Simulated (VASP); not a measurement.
# In4Sb3As (P3m1) in VASP: notebook, part 2 of 2

VASP 6.6.1. Earlier steps stand in the parts before.

**4. Single point, r2SCAN**

POSCAR reads:

```
In4Sb3As
1.0
    4.5498651105      0.0000000000      0.0000000000
   -2.2749325553      3.9402987695      0.0000000000
    0.0000000000      0.0000000000     14.9677980054
As Sb In
1 3 4
Direct
    0.6666666667      0.3333333333      0.0006509285
    0.6666666667      0.3333333333      0.4993691007
    0.3333333333      0.6666666667      0.7557080608
    0.3333333333      0.6666666667      0.2429364446
    0.6666666667      0.3333333333      0.8230105603
    0.6666666667      0.3333333333      0.3096946921
    0.3333333333      0.6666666667      0.5663236061
    0.3333333333      0.6666666667      0.0523066067
```

INCAR.step1 reads:

```
SYSTEM = In4Sb3As
ALGO = Normal
EDIFF = 1E-4
ENCUT = 520
GGA = PE
ISMEAR = -1
LASPH = .True.
LCHARG = .False.
LREAL = .False.
LWAVE = .True.
NBANDS = 46
NELM = 80
PREC = Accurate
SIGMA = 0.02
```

INCAR.step2 reads:

```
SYSTEM = In4Sb3As
ALGO = Normal
EDIFF = 1E-6
ENCUT = 520
ISIF = 2
ISMEAR = -1
ISTART = 1
LASPH = .True.
LCHARG = .False.
LMIXTAU = .True.
LREAL = .False.
LWAVE = .False.
METAGGA = R2SCAN
NBANDS = 46
NELM = 80
PREC = Accurate
SIGMA = 0.02
```

KPOINTS reads:

```
k-points
0
Gamma
  6 6 2
  0 0 0
```

Potentials or basis: VASP PAW PBE potentials, release 64 (As, Sb, In_d).

Command:

```
$ cat potpaw_PBE.64/As/POTCAR potpaw_PBE.64/Sb/POTCAR potpaw_PBE.64/In_d/POTCAR > POTCAR
$ cp INCAR.step1 INCAR
$ mpirun -np 1 vasp_std > vasp.out
$ cp INCAR.step2 INCAR
$ mpirun -np 1 vasp_std > vasp.out
```

OUTCAR:

```text
SYSTEM = In4Sb3As
   EDIFF = 1E-6
   ENCUT = 520
   ISIF = 2
   ISMEAR = -1
   ISTART = 1
   LASPH = .True.
   LREAL = .False.
   METAGGA = R2SCAN
   NELM = 80
   PREC = Accurate

 ion  position               nearest neighbor table
   1  0.667  0.333  0.001-   5 2.66   8 2.74   8 2.74   8 2.74
   2  0.667  0.333  0.499-   7 2.81   7 2.81   7 2.81   6 2.84
   3  0.333  0.667  0.756-   5 2.81   5 2.81   5 2.81   7 2.83
   4  0.333  0.667  0.243-   6 2.81   6 2.81   6 2.81   8 2.85
   5  0.667  0.333  0.823-   1 2.66   3 2.81   3 2.81   3 2.81
   6  0.667  0.333  0.310-   4 2.81   4 2.81   4 2.81   2 2.84
   7  0.333  0.667  0.566-   2 2.81   2 2.81   2 2.81   3 2.83
   8  0.333  0.667  0.052-   1 2.74   1 2.74   1 2.74   4 2.85
[... 886 lines left out ...]
  in kB       -0.0330495     -0.0330495     -0.0391549      0.0000000     -0.0000000      0.0000000
  external PRESSURE =      -0.0350846 kB  Pullay stress =       0.0000000 kB

 VOLUME and BASIS-vectors are now :
 -----------------------------------------------------------------------------
  energy-cutoff  :      520.00
  volume of cell :      268.34
      direct lattice vectors                 reciprocal lattice vectors
     4.549865110  0.000000000  0.000000000     0.219786736  0.126893931  0.000000000
    -2.274932555  3.940298770  0.000000000     0.000000000  0.253787862  0.000000000
     0.000000000  0.000000000 14.967798005     0.000000000  0.000000000  0.066810095

 POSITION                                       TOTAL-FORCE (eV/Angst)
 -----------------------------------------------------------------------------------
      2.27493      1.31343      0.00974         0.000000     -0.000000     -0.002805
      2.27493      1.31343      7.47446         0.000000     -0.000000      0.001136
     -0.00000      2.62687     11.31129         0.000000     -0.000000      0.001192
     -0.00000      2.62687      3.63622         0.000000     -0.000000     -0.000374
      2.27493      1.31343     12.31866        -0.000000      0.000000     -0.000220
      2.27493      1.31343      4.63545         0.000000      0.000000     -0.000930
     -0.00000      2.62687      8.47662        -0.000000     -0.000000     -0.001249
     -0.00000      2.62687      0.78291        -0.000000      0.000000      0.003250
 -----------------------------------------------------------------------------------
    total drift:                               -0.000001      0.000000      0.001909

  FREE ENERGIE OF THE ION-ELECTRON SYSTEM (eV)
  ---------------------------------------------------
  free  energy   TOTEN  =      -184.0989493308 eV

  energy  without entropy=     -184.0981281549  energy(sigma->0) =     -184.09853874
```

OUTCAR.step1:

```text
SYSTEM = In4Sb3As
   EDIFF = 1E-4
   ENCUT = 520
   GGA = PE
   ISMEAR = -1
   LASPH = .True.
   LREAL = .False.
   NELM = 80
[... 916 lines left out ...]
      2.27493      1.31343      4.63545         0.000000     -0.000000      0.015274
     -0.00000      2.62687      8.47662         0.000000     -0.000000      0.032030
     -0.00000      2.62687      0.78291         0.000000     -0.000000     -0.062855
 -----------------------------------------------------------------------------------
    total drift:                               -0.000000      0.000000     -0.000369

  FREE ENERGIE OF THE ION-ELECTRON SYSTEM (eV)
  ---------------------------------------------------
  free  energy   TOTEN  =       -28.2846933243 eV

  energy  without entropy=      -28.2838934776  energy(sigma->0) =      -28.28429340
```

OSZICAR.step1:

```text
N       E                     dE             d eps       ncg     rms          rms(c)
DAV:   1     0.675071348878E+03    0.67507E+03   -0.30995E+04  1288   0.164E+03
DAV:   2     0.550255090025E+02   -0.62005E+03   -0.60572E+03  1294   0.422E+02
DAV:   3    -0.244419436757E+02   -0.79467E+02   -0.77531E+02  1498   0.171E+02
DAV:   4    -0.287060980902E+02   -0.42642E+01   -0.42406E+01  1594   0.408E+01
DAV:   5    -0.288757156867E+02   -0.16962E+00   -0.16954E+00  1748   0.803E+00    0.854E+00
DAV:   6    -0.283263274910E+02    0.54939E+00   -0.10320E+00  1730   0.941E+00    0.478E+00
DAV:   7    -0.282862263902E+02    0.40101E-01   -0.68459E-01  1814   0.481E+00    0.110E+00
DAV:   8    -0.282802185469E+02    0.60078E-02   -0.92503E-02  1730   0.307E+00    0.735E-01
DAV:   9    -0.282831440509E+02   -0.29255E-02   -0.13237E-02  1490   0.687E-01    0.449E-01
DAV:  10    -0.282841949260E+02   -0.10509E-02   -0.47834E-03  1678   0.691E-01    0.164E-01
DAV:  11    -0.282846288514E+02   -0.43393E-03   -0.11206E-03  1432   0.308E-01    0.388E-02
DAV:  12    -0.282846933243E+02   -0.64473E-04   -0.14009E-04  1032   0.918E-02
   1 F= -.28284693E+02 E0= -.28284293E+02  d E =-.799847E-03
```

Run time: 18 min. Hardware: 1 thread of AMD EPYC 7R13, shared host; peak memory 0.48 GiB.

Results:

- Free energy: -184.0989 eV
- Pressure: 0.0 GPa
- Largest force: 0.003 eV/Å
- Band gap on the k mesh: zero (filled and empty bands touch)

Forces on the atoms (eV/Å):
```
As   0.000  0.000 -0.003
Sb   0.000  0.000  0.001
Sb   0.000  0.000  0.001
Sb   0.000  0.000  0.000
In   0.000  0.000  0.000
In   0.000  0.000 -0.001
In   0.000  0.000 -0.001
In   0.000  0.000  0.003
```

Caveat: semilocal functionals underestimate gaps, and a narrow one can read as zero; the PAW data sets were made with another functional, which shifts forces and pressure a little; spin-orbit coupling is left out, which moves the levels of the heavy elements.

**5. Summary**

| level | cell | gap on the mesh (eV) | pressure (GPa) | largest force (eV/Å) |
| --- | --- | --- | --- | --- |
| PBE | a = 4.550, b = 4.550, c = 14.968 Å, angles 90.0, 90.0, 120.0°, 8 atoms, atomic positions A | none | 1.5 | 0.09 |
| PBE | a = 4.608, b = 4.608, c = 15.133 Å, angles 90.0, 90.0, 120.0°, 8 atoms, atomic positions B | none | 0.0 | 0.01 |
| r2SCAN | a = 4.550, b = 4.550, c = 14.968 Å, angles 90.0, 90.0, 120.0°, 8 atoms, atomic positions A | none | 0.0 | - |

Alike in all rows: task single point; potentials or basis VASP PAW PBE potentials, release 64 (As, Sb, In_d); no spin polarisation; k mesh 6 × 6 × 2; cutoff (eV) 520; smearing fermi-dirac 0.02 eV.

Caveats: semilocal functionals underestimate gaps, and a narrow one can read as zero; spin-orbit coupling is left out, which moves the levels of the heavy elements; the PAW data sets were made with another functional, which shifts forces and pressure a little (at least some runs).

Total energies depend on the potentials used, so only differences within one code and one set of settings carry meaning.
